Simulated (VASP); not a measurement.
# RbBr (Pm-3m) in VASP: further runs

The runs below take RbBr through elastic constants, with PBEsol.

All numbers are computed with VASP 6.6.1; they aren't measurements. Logs are shortened: lines on timing, memory, paths and dates and some standing lists are left out, and cuts for length are marked.

## Step 1: The cell of the first run

Symmetry: Pm-3m, No. 221, cubic system. The conventional cell has a = 3.950 Å, b = 3.950 Å, c = 3.950 Å, α = 90.00°, β = 90.00°, γ = 90.00°. Rb (site symmetry m-3m) has 8 Br at 3.42 Å and 6 Rb at 3.95 Å within 4.5 Å. Within 4.5 Å of Br (site symmetry m-3m) lie 8 Rb at 3.42 Å and 6 Br at 3.95 Å.

## Step 2: Elastic constants, PBEsol

INCAR reads:

```
SYSTEM = RbBr
PREC = Accurate
ENCUT = 600
EDIFF = 1E-8
ISMEAR = 0
SIGMA = 0.01
LREAL = .FALSE.
LASPH = .TRUE.
NELM = 80
ALGO = Normal
ISIF = 3
LWAVE = .FALSE.
LCHARG = .FALSE.
GGA = PS
IBRION = 6
NFREE = 2
POTIM = 0.015
NSW = 1
```

KPOINTS reads:

```
regular mesh
0
G
  6 6 6
  0 0 0
```

POSCAR reads:

```
RbBr
1.0
    3.9498679169      0.0000000000      0.0000000000
    0.0000000000      3.9498679169      0.0000000000
    0.0000000000      0.0000000000      3.9498679169
Rb Br
1 1
Direct
    0.0000000000      0.0000000000      0.0000000000
    0.5000000000      0.5000000000      0.5000000000
```

Potentials or basis: VASP PAW PBE potentials, release 64 (Rb_sv, Br).

Command:

```console
$ cat potpaw_PBE.64/Rb_sv/POTCAR potpaw_PBE.64/Br/POTCAR > POTCAR
$ mpirun -np 1 vasp_std > vasp.out
```

OUTCAR:

```text
SYSTEM = RbBr
   PREC = Accurate
   ENCUT = 600
   EDIFF = 1E-8
   ISMEAR = 0
   LREAL = .FALSE.
   LASPH = .TRUE.
   NELM = 80
   ISIF = 3
   GGA = PS
   IBRION = 6
   NFREE = 2
   POTIM = 0.015
   NSW = 1

 ion  position               nearest neighbor table
   1  0.000  0.000  0.000-   2 3.42   2 3.42   2 3.42   2 3.42   2 3.42   2 3.42   2 3.42   2 3.42

   2  0.500  0.500  0.500-   1 3.42   1 3.42   1 3.42   1 3.42   1 3.42   1 3.42   1 3.42   1 3.42

  LATTYP: Found a simple cubic cell.
 ALAT       =     3.9498679169

  Lattice vectors:

 A1 = (   3.9498679169,   0.0000000000,   0.0000000000)
 A2 = (   0.0000000000,   3.9498679169,   0.0000000000)
 A3 = (   0.0000000000,   0.0000000000,   3.9498679169)

Analysis of symmetry for initial positions (statically):
=====================================================================
 Subroutine PRICEL returns:
 Original cell was already a primitive cell.

 Routine SETGRP: Setting up the symmetry group for a
 simple cubic supercell.

 Subroutine GETGRP returns: Found 48 space group operations
 (whereof 48 operations were pure point group operations)
 out of a pool of 48 trial point group operations.

The static configuration has the point symmetry O_h .

Analysis of symmetry for dynamics (positions and initial velocities):
=====================================================================
 Subroutine PRICEL returns:
 Original cell was already a primitive cell.

 Routine SETGRP: Setting up the symmetry group for a
 simple cubic supercell.

 Subroutine GETGRP returns: Found 48 space group operations
 (whereof 48 operations were pure point group operations)
 out of a pool of 48 trial point group operations.

The dynamic configuration has the point symmetry O_h .

 Subroutine INISYM returns: Found 48 space group operations
 (whereof 48 operations are pure point group operations),
 and found     1 'primitive' translations

----------------------------------------------------------------------------------------

                                     Primitive cell

  volume of cell :      61.6237

  direct lattice vectors                    reciprocal lattice vectors
     3.949867917  0.000000000  0.000000000     0.253173023  0.000000000  0.000000000
     0.000000000  3.949867917  0.000000000     0.000000000  0.253173023  0.000000000
     0.000000000  0.000000000  3.949867917     0.000000000  0.000000000  0.253173023

  length of vectors
     3.949867917  3.949867917  3.949867917     0.253173023  0.253173023  0.253173023

  position of ions in fractional coordinates (direct lattice)
     0.000000000  0.000000000  0.000000000
     0.500000000  0.500000000  0.500000000

  ion indices of the primitive-cell ions
   primitive index   ion index
                 1           1
                 2           2

----------------------------------------------------------------------------------------

 KPOINTS: regular mesh

Automatic generation of k-mesh.
 Grid dimensions read from file:
 generate k-points for:    6    6    6

 Generating k-lattice:

  Cartesian coordinates                     Fractional coordinates (reciprocal lattice)
     0.042195504  0.000000000  0.000000000     0.166666667  0.000000000  0.000000000
     0.000000000  0.042195504  0.000000000     0.000000000  0.166666667  0.000000000
     0.000000000  0.000000000  0.042195504     0.000000000  0.000000000  0.166666667

  Length of vectors
     0.042195504  0.042195504  0.042195504

  Shift w.r.t. Gamma in fractional coordinates (k-lattice)
     0.000000000  0.000000000  0.000000000
[... 216 lines left out ...]
      6      -0.2409      2.00000
      7      -0.2397      2.00000
      8      -0.2385      2.00000
      9       4.2951      0.00000
     10       5.1660      0.00000
     11       5.1676      0.00000
     12      10.1361      0.00000
[... 331 lines left out ...]
 k-point    24 :       0.0000    0.3333    0.0000
  band No.  band energies     occupation
      1     -24.9323      2.00000
      2     -12.9867      2.00000
      3      -9.0465      2.00000
      4      -8.8669      2.00000
      5      -8.8667      2.00000
      6      -1.8353      2.00000
      7      -0.3564      2.00000
      8      -0.3559      2.00000
      9       6.0624      0.00000
     10       6.4713      0.00000
     11       7.5370      0.00000
     12       9.5513      0.00000

 [... further k-points ...]

[... ionic steps 4 to 14 ...]

--------------------------------------- Ionic step       15  -------------------------------------------

 number of electron      15.9999999 magnetization

------------------------ aborting loop because EDIFF is reached ----------------------------------------
[... 67 lines left out ...]
--------------------------------------- Ionic step       17  -------------------------------------------

 number of electron      15.9999999 magnetization

 Free energy of the ion-electron system (eV)
  ---------------------------------------------------
  ext. energy  EPLUGINS =         0.00000000
  ---------------------------------------------------
  free energy    TOTEN  =        -6.26480972 eV

  energy without entropy =       -6.26480972  energy(sigma->0) =       -6.26480972

 E-fermi :  -0.0333     XC(G=0):  -8.7059

 val. band max:       -0.0854697431   @ k =   0.0000   0.5000   0.5000
 cond. band min:       4.2954058183   @ k =   0.0000   0.0000   0.0000
 fundamental gap:      4.3808755615
 Fermi energy:        -0.0333246652

 k-point     1 :       0.0000    0.0000    0.0000
  band No.  band energies     occupation
      1     -24.9608      2.00000
      2     -12.9681      2.00000
      3      -8.9280      2.00000
      4      -8.9280      2.00000
      5      -8.9280      2.00000
      6      -0.2399      2.00000
      7      -0.2397      2.00000
      8      -0.2397      2.00000
      9       4.2954      0.00000
     10       5.1662      0.00000
     11       5.1669      0.00000
     12      10.1525      0.00000
[... 331 lines left out ...]
 k-point    24 :       0.0000    0.1667    0.1667
  band No.  band energies     occupation
      1     -24.9423      2.00000
      2     -12.9595      2.00000
      3      -9.0528      2.00000
      4      -8.9027      2.00000
      5      -8.8893      2.00000
      6      -1.0274      2.00000
      7      -0.6046      2.00000
      8      -0.2868      2.00000
      9       5.5409      0.00000
     10       5.8650      0.00000
     11       6.3666      0.00000
     12       9.3566      0.00000

 [... further k-points ...]

------------------------ aborting loop because EDIFF is reached ----------------------------------------

  FORCE on cell =-STRESS in cart. coord.  units (eV):
  Direction    XX          YY          ZZ          XY          YZ          ZX
  --------------------------------------------------------------------------------------
  -------------------------------------------------------------------------------------
  Total        0.7949569      0.7953451      0.7953451      0.0000000      0.0000000      0.0000000
  in kB       20.6683795     20.6784723     20.6784723      0.0000000      0.0000000      0.0000000
  external PRESSURE =      20.6751080 kB  Pullay stress =       0.0000000 kB
[... 17 lines left out ...]
  FREE ENERGIE OF THE ION-ELECTRON SYSTEM (eV)
  ---------------------------------------------------
  free  energy   TOTEN  =        -6.2648097230 eV

  energy  without entropy=       -6.2648097230  energy(sigma->0) =       -6.26480972

 INTERNAL STRAIN TENSORS FROM STRAINED CELLS
 ============================================

 INTERNAL STRAIN TENSOR FOR ION    1 for displacements in x,y,z  (eV/Angst):
          X           Y           Z          XY          YZ          ZX
  --------------------------------------------------------------------------------
  x     0.00000     0.00000     0.00000     0.00000     0.00000     0.00000
  y     0.00000     0.00000     0.00000     0.00000     0.00000     0.00000
  z     0.00000     0.00000     0.00000     0.00000     0.00000     0.00000

 INTERNAL STRAIN TENSORS FROM DISPLACED ATOMS
 ============================================

 INTERNAL STRAIN TENSOR FOR ION    1 for displacements in x,y,z  (eV/Angst):
          X           Y           Z          XY          YZ          ZX
  --------------------------------------------------------------------------------
  x     0.00000     0.00000     0.00000     0.00000     0.00000     0.00000
  y     0.00000     0.00000     0.00000     0.00000     0.00000     0.00000
  z     0.00000     0.00000     0.00000     0.00000     0.00000     0.00000

 INTERNAL STRAIN TENSOR FOR ION    2 for displacements in x,y,z  (eV/Angst):
          X           Y           Z          XY          YZ          ZX
  --------------------------------------------------------------------------------
  x     0.00000     0.00000     0.00000     0.00000     0.00000     0.00000
  y     0.00000     0.00000     0.00000     0.00000     0.00000     0.00000
  z     0.00000     0.00000     0.00000     0.00000     0.00000     0.00000

 Eigenvectors and eigenvalues of the dynamical matrix
 ----------------------------------------------------

   1 f  =    2.919895 THz    18.346244 2PiTHz   97.397225 cm-1    12.075711 meV
             X         Y         Z           dx          dy          dz
      0.000000  0.000000  0.000000     0.695711    0.000000    0.000000
      1.974934  1.974934  1.974934    -0.718322    0.000000    0.000000
[... 21 lines left out ...]
   6 f/i=    0.002444 THz     0.015357 2PiTHz    0.081530 cm-1     0.010108 meV
             X         Y         Z           dx          dy          dz
      0.000000  0.000000  0.000000    -0.718322    0.000000    0.000000
      1.974934  1.974934  1.974934    -0.695711    0.000000    0.000000

--------------------------------------------------------------------------------------------------------

 ELASTIC MODULI CONTR FROM IONIC RELAXATION (kBar)
 Direction    XX          YY          ZZ          XY          YZ          ZX
 --------------------------------------------------------------------------------
 XX           0.0000      0.0000      0.0000      0.0000      0.0000      0.0000
 YY           0.0000      0.0000      0.0000      0.0000      0.0000      0.0000
 ZZ           0.0000      0.0000      0.0000      0.0000      0.0000      0.0000
 XY           0.0000      0.0000      0.0000      0.0000      0.0000      0.0000
 YZ           0.0000      0.0000      0.0000      0.0000      0.0000      0.0000
 ZX           0.0000      0.0000      0.0000      0.0000      0.0000      0.0000
 --------------------------------------------------------------------------------

 TOTAL ELASTIC MODULI (kBar)
 Direction    XX          YY          ZZ          XY          YZ          ZX
 --------------------------------------------------------------------------------
 XX         471.9559    138.0621    138.0621      0.0000      0.0000      0.0000
 YY         138.0621    471.9559    138.0621     -0.0000      0.0000     -0.0000
 ZZ         138.0621    138.0621    471.9559      0.0000     -0.0000      0.0000
 XY           0.0000     -0.0000      0.0000    136.3760      0.0000      0.0000
 YZ           0.0000      0.0000     -0.0000      0.0000    136.3760      0.0000
 ZX           0.0000     -0.0000      0.0000      0.0000      0.0000    136.3760
 --------------------------------------------------------------------------------
```

It took 3.3 min on 1 thread of Intel Xeon 6975P-C (Granite Rapids), shared host; peak memory 0.28 GiB.

What came out:

```
Elastic constants C11, C12, C44                         : 49, 16, 14 GPa
Voigt bulk modulus                                      : 27 GPa
Highest phonon frequency at Γ, LO-TO splitting left out : 97 cm⁻¹
```

Phonon frequencies in cm⁻¹ (negative: imaginary):
```
              q point     frequencies
(0.000, 0.000, 0.000)  0 0 0 97 97 97
```

Elastic tensor in Voigt notation (GPa, in the Cartesian axes of the cell as first typed):
```
49 16 16  0  0  0
16 49 16  0  0  0
16 16 49  0  0  0
 0  0  0 14  0  0
 0  0  0  0 14  0
 0  0  0  0  0 14
```

Clamped-ion elastic tensor (GPa):
```
49 16 16  0  0  0
16 49 16  0  0  0
16 16 49  0  0  0
 0  0  0 14  0  0
 0  0  0  0 14  0
 0  0  0  0  0 14
```

Note on the elastic constants: the cell is under a pressure of 2.1 GPa, the mean of the first three numbers on OUTCAR's first "in kB" line. That line isn't among those quoted here. By the convention of its IBRION = 6 tables, VASP leaves the pressure out of the nine constants of the upper-left block (C11, C12, …, C33). The slopes of stress against strain, which give the moduli and decide stability, include it. So 2.1 GPa was added to those nine, and the others, such as C44, are unchanged. That makes C11 49 GPa in place of 47, and the Voigt bulk modulus 27 GPa in place of 25. The table in the OUTCAR excerpt is as VASP printed it.

Caveat: the cell is under stress, which shifts elastic constants; the PAW data sets were made with another functional, which shifts forces and pressure a little.

## Step 3: Elastic constants, PBEsol

This run uses another cell than the first one, of 33.71 Å³/atom, 1.094 times its volume.

INCAR reads:

```
PREC = Accurate
ENCUT = 600
EDIFF = 1E-8
ISMEAR = 0
SIGMA = 0.01
LREAL = F
LASPH = T
NELM = 80
ALGO = Normal
ISIF = 3
LWAVE = F
LCHARG = F
GGA = PS
IBRION = 6
NFREE = 2
POTIM = 0.015
NSW = 1
```

KPOINTS reads:

```
regular mesh
0
Gamma
  6 6 6
```

POSCAR reads:

```
RbBr
1.0
    4.0700875059      0.0000000000      0.0000000000
    0.0000000000      4.0700875059      0.0000000000
    0.0000000000      0.0000000000      4.0700875059
Rb Br
1 1
Direct
    0.0000000000      0.0000000000      0.0000000000
    0.5000000000      0.5000000000      0.5000000000
```

Potentials or basis: VASP PAW PBE potentials, release 64 (Rb_sv, Br).

Command:

```console
$ cat potpaw_PBE.64/Rb_sv/POTCAR potpaw_PBE.64/Br/POTCAR > POTCAR
$ mpirun -np 1 vasp_std > vasp.out
```

OUTCAR:

```text
PREC = Accurate
   ENCUT = 600
   EDIFF = 1E-8
   ISMEAR = 0
   LREAL = F
   LASPH = T
   NELM = 80
   ISIF = 3
   GGA = PS
   IBRION = 6
   NFREE = 2
   POTIM = 0.015
   NSW = 1

 ion  position               nearest neighbor table
   1  0.000  0.000  0.000-   2 3.52   2 3.52   2 3.52   2 3.52   2 3.52   2 3.52   2 3.52   2 3.52

   2  0.500  0.500  0.500-   1 3.52   1 3.52   1 3.52   1 3.52   1 3.52   1 3.52   1 3.52   1 3.52
[... 806 lines left out ...]
      0.000000  0.000000  0.000000    -0.000000    0.695930    0.000000
      2.035044  2.035044  2.035044    -0.000000   -0.718110    0.000000
[... 21 lines left out ...]
   6 f/i=    0.002595 THz     0.016307 2PiTHz    0.086570 cm-1     0.010733 meV
             X         Y         Z           dx          dy          dz
      0.000000  0.000000  0.000000     0.718110   -0.000000    0.000000
      2.035044  2.035044  2.035044     0.695930    0.000000    0.000000

--------------------------------------------------------------------------------------------------------

 ELASTIC MODULI CONTR FROM IONIC RELAXATION (kBar)
 Direction    XX          YY          ZZ          XY          YZ          ZX
 --------------------------------------------------------------------------------
 XX           0.0000      0.0000      0.0000      0.0000      0.0000      0.0000
 YY           0.0000      0.0000      0.0000      0.0000      0.0000      0.0000
 ZZ           0.0000      0.0000      0.0000      0.0000      0.0000      0.0000
 XY           0.0000      0.0000      0.0000      0.0000      0.0000      0.0000
 YZ           0.0000      0.0000      0.0000      0.0000      0.0000      0.0000
 ZX           0.0000      0.0000      0.0000      0.0000      0.0000      0.0000
 --------------------------------------------------------------------------------

 TOTAL ELASTIC MODULI (kBar)
 Direction    XX          YY          ZZ          XY          YZ          ZX
 --------------------------------------------------------------------------------
 XX         376.9077     72.4206     72.4206     -0.0000     -0.0000     -0.0000
 YY          72.4206    376.9077     72.4206      0.0000      0.0000      0.0000
 ZZ          72.4206     72.4206    376.9077     -0.0000     -0.0000     -0.0000
 XY          -0.0000      0.0000     -0.0000     75.2662      0.0000      0.0000
 YZ          -0.0000      0.0000     -0.0000      0.0000     75.2662      0.0000
 ZX          -0.0000      0.0000     -0.0000      0.0000      0.0000     75.2662
 --------------------------------------------------------------------------------
```

OSZICAR:

```text
N       E                     dE             d eps       ncg     rms          rms(c)
DAV:   1     0.945564896477E+02    0.94556E+02   -0.78811E+03   480   0.132E+03
[... 198 lines left out ...]
DAV:   3    -0.630094477741E+01    0.50950E-04   -0.27822E-04  1284   0.108E-01    0.587E-02
DAV:   4    -0.630091411234E+01    0.30665E-04   -0.20638E-04  1148   0.862E-02    0.198E-02
DAV:   5    -0.630091626861E+01   -0.21563E-05   -0.27333E-05  1068   0.292E-02    0.759E-03
DAV:   6    -0.630091649357E+01   -0.22496E-06   -0.17545E-06  1132   0.106E-02    0.218E-03
DAV:   7    -0.630091646809E+01    0.25486E-07   -0.59796E-07  1144   0.470E-03    0.184E-03
DAV:   8    -0.630091648771E+01   -0.19626E-07   -0.97895E-08  1148   0.208E-03    0.626E-04
DAV:   9    -0.630091648803E+01   -0.31514E-09   -0.37108E-09   656   0.472E-04
  17 F= -.63009165E+01 E0= -.63009165E+01  d E =-.144479E-65
```

stdout:

```text
POSCAR found type information on POSCAR RbBr
 POSCAR found :  2 types and       2 ions
 scaLAPACK will be used
 -----------------------------------------------------------------------------
|                                                                             |
|                                                                             |
|     You enforced a specific xc type in the INCAR file but a different       |
|     I HOPE YOU KNOW WHAT YOU ARE DOING!                                     |
|                                                                             |
[... 33 lines left out ...]
 Finite differences progress:
 bond charge predicted
 Finite differences progress:
 bond charge predicted
 Finite differences progress:
 bond charge predicted
 Finite differences progress:
 bond charge predicted
 Finite differences progress:
 bond charge predicted
 Finite differences progress:
```

Run time: 5.3 min. Hardware: 1 thread of Intel Xeon 6975P-C (Granite Rapids), shared host; peak memory 0.31 GiB.

What came out:

```yaml
Elastic_constants_C11_C12_C44: 38, 7, 8 GPa
Voigt_bulk_modulus: 17 GPa
Highest_phonon_frequency_at_Γ_LO-TO_splitting_left_out: 76 cm⁻¹
```

Phonon frequencies in cm⁻¹ (negative: imaginary):
| q point | frequencies |
| --- | --- |
| (0.000, 0.000, 0.000) | 0 0 0 76 76 76 |

Elastic tensor in Voigt notation (GPa, in the Cartesian axes of the cell as first typed):
```
38  7  7  0  0  0
 7 38  7  0  0  0
 7  7 38  0  0  0
 0  0  0  8  0  0
 0  0  0  0  8  0
 0  0  0  0  0  8
```

Clamped-ion elastic tensor (GPa):
```
38  7  7  0  0  0
 7 38  7  0  0  0
 7  7 38  0  0  0
 0  0  0  8  0  0
 0  0  0  0  8  0
 0  0  0  0  0  8
```

Note on the elastic constants: here the cell is under a pressure of 0.09 GPa, so 0.09 GPa was added to the nine constants of the upper-left block (C11, C12, …, C33). The table in the OUTCAR excerpt is as VASP printed it.

Caveat: the PAW data sets were made with another functional, which shifts forces and pressure a little.
